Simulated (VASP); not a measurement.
Here is a VASP 6.6.1 calculation.

Contents of INCAR:

```
ALGO = Normal
EDIFF = 1E-6
ENCUT = 600
GGA = PE
GGA_COMPAT = False
ISIF = 2
ISMEAR = 1
LASPH = True
LCHARG = False
LREAL = False
LWAVE = False
NBANDS = 22
NELM = 120
PREC = Accurate
SIGMA = 0.2553
```

The input KPOINTS:

```
k-points
0
Gamma
  7 7 7
```

POSCAR

```
Si2N
1.0
    0.0000000000      4.4660550000      0.0000000000
    0.0000000000     -2.2330270000      4.1207360000
    3.8828290000      2.2330270000      0.0000000000
N Si
2 4
Direct
    0.0000000000      0.0000000000      0.0000000000
    0.2500000000      0.5000000000      0.5000000000
    0.6700000000      0.0000000000      0.6600000000
    0.3300000000      0.0000000000      0.3400000000
    0.5800000000      0.5000000000      0.8400000000
    0.9200000000      0.5000000000      0.1600000000
```

Potentials or basis: VASP PAW PBE potentials, release 64 (N, Si).

Command:

```bash
$ cat potpaw_PBE.64/N/POTCAR potpaw_PBE.64/Si/POTCAR > POTCAR
$ mpirun -np 1 vasp_std > vasp.out
```

Q: Estimate the pressure.

A: -6.3 GPa.

Q: What does it give for the largest force?

A: 0.726 eV/Å.

Stress tensor (GPa, compression positive):
```
 -6.68   0.00   0.00
  0.00   0.08   0.00
  0.00   0.00 -12.23
```

Caveat: the stress differs along the axes, from -12 to 0 GPa.

Run time: the PBE single point behind this (6 atoms in its input) took 3 min on one MPI rank of Intel Xeon 8481C. The host was shared with other jobs.
